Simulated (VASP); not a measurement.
Wanted: the native input for a VASP 6.6.1 run.

- Task: single point
- Functional: LDA
- Potentials or basis: VASP PAW LDA potentials, release 64 (Ba_sv, O)
- Cutoff: 520 eV
- k mesh: 2 × 2 × 2
- Occupations: methfessel-paxton, width 0.05 eV
- Spin: no spin polarisation
- Dipole correction: no
- Further INCAR settings: ALGO = Normal; EDIFF = 1e-06; NBANDS = 42

The structure of BaO lies in POSCAR:

```
BaO
1.0
    0.0000000000      5.5000000000      5.5000000000
    5.5000000000      0.0000000000      5.5000000000
    2.7500000000      2.7500000000      0.0000000000
Ba O
4 4
Direct
    0.0001699091     -0.0000293636     -0.0001598182
    0.0000864545      0.5000242727      0.0000849091
    0.4998892727      0.0002263636     -0.0003454545
    0.5001576364      0.4997909091      0.0001629091
    0.2500379091      0.2499404545      0.4988514545
    0.2489944545      0.7506828182      0.5023740000
    0.7514294545      0.2492356364      0.4974116364
    0.7508214545      0.7496756364      0.4994305455
```

The input as run:

INCAR

```
  PREC = Accurate
  ENCUT = 520
  EDIFF = 1E-6
  ISMEAR = 1
  SIGMA = 0.05
  LREAL = False
  LASPH = True
  NELM = 120
  ALGO = Normal
  ISIF = 2
  LWAVE = False
  LCHARG = False
  GGA = CA
  NBANDS = 42
  GGA_COMPAT = False
```

KPOINTS

```
Automatic mesh
0
Gamma
  2 2 2
```

Potentials or basis: VASP PAW LDA potentials, release 64 (Ba_sv, O).

Run with:

```sh
$ cat potpaw_LDA.64/Ba_sv/POTCAR potpaw_LDA.64/O/POTCAR > POTCAR
$ mpirun -np 1 vasp_std > vasp.out
```

Results of the run:

```
Pressure               : -1.1 GPa
Largest force          : 0.065 eV/Å
Band gap on the k mesh : 1.73 eV
```

Caveat: the k points lie up to 0.81 Å⁻¹ apart, too coarse for converged energies, forces and pressures; spin-orbit coupling is left out, which moves the levels of the heavy elements.

Wall time 72 s on 1 thread of Intel(R) Xeon(R) Platinum 8259CL CPU @ 2.50GHz (Skylake/Cascade Lake) (shared host), peak memory 0.26 GiB.
